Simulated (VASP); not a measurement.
Wanted: the native input for a VASP 6.6.1 run.

```
Task                   : single point
Functional             : PBE
Potentials or basis    : VASP PAW PBE potentials, release 64 (Bi_d)
Cutoff                 : 520 eV
k mesh                 : 1 × 1 × 1
Occupations            : fermi-dirac, width 0.01 eV
Spin                   : collinear spin
Starting moments       : [3.0] μB
Dipole correction      : no
Further INCAR settings : ALGO = Normal; EDIFF = 1e-07; NBANDS = 18; ISYM = 0
```

The structure of Bi lies in POSCAR:

```
Bi
1.0
   14.0000000000      0.0000000000      0.0000000000
    0.0000000000     14.4000000000      0.0000000000
    0.0000000000      0.0000000000     14.8000000000
Bi
1
Direct
    0.5000000000      0.5000000000      0.5000000000
```

One way to write it, as run:

INCAR

```
SYSTEM = Bi
PREC     = Accurate       ! precision mode
ENCUT    = 520            ! plane-wave cutoff, eV
EDIFF    = 1E-7           ! SCF threshold, eV
ISMEAR   = -1             ! smearing method
SIGMA    = 0.01           ! smearing width, eV
LREAL    = .FALSE.        ! projectors in reciprocal space
LASPH    = .TRUE.         ! aspherical terms in the spheres
NELM     = 150            ! most SCF steps
ALGO     = Normal         ! electronic algorithm
ISIF     = 2              ! what is computed and relaxed
LWAVE    = .FALSE.        ! write WAVECAR
LCHARG   = .FALSE.        ! write CHGCAR
ISPIN    = 2              ! spin polarisation
MAGMOM   = 3              ! initial moments
LORBIT   = 11             ! projections on sites
GGA      = PE             ! functional
ISYM     = 0            
NBANDS   = 18             ! bands
```

KPOINTS

```
Automatic mesh
0
G
  1 1 1
  0 0 0
```

Potentials or basis: VASP PAW PBE potentials, release 64 (Bi_d).

Launch:

```console
$ cat potpaw_PBE.64/Bi_d/POTCAR > POTCAR
$ mpirun -np 1 vasp_gam > vasp.out
```

It gave:

```yaml
Pressure: 0.0 GPa
Band_gap_on_the_k_mesh: 1.82 eV
Net_moment: 3.00 μB per cell
Site_moments: Bi +1.28 μB
Valence_electrons_inside_the_program's_atomic_spheres: Bi 12.70
```

Caveat: spin-orbit coupling is left out, which moves the levels of the heavy elements.

It took 8.8 min on 1 thread of Intel(R) Xeon(R) Platinum 8259CL CPU @ 2.50GHz (Skylake/Cascade Lake), on a shared host, peak memory 2.8 GiB.
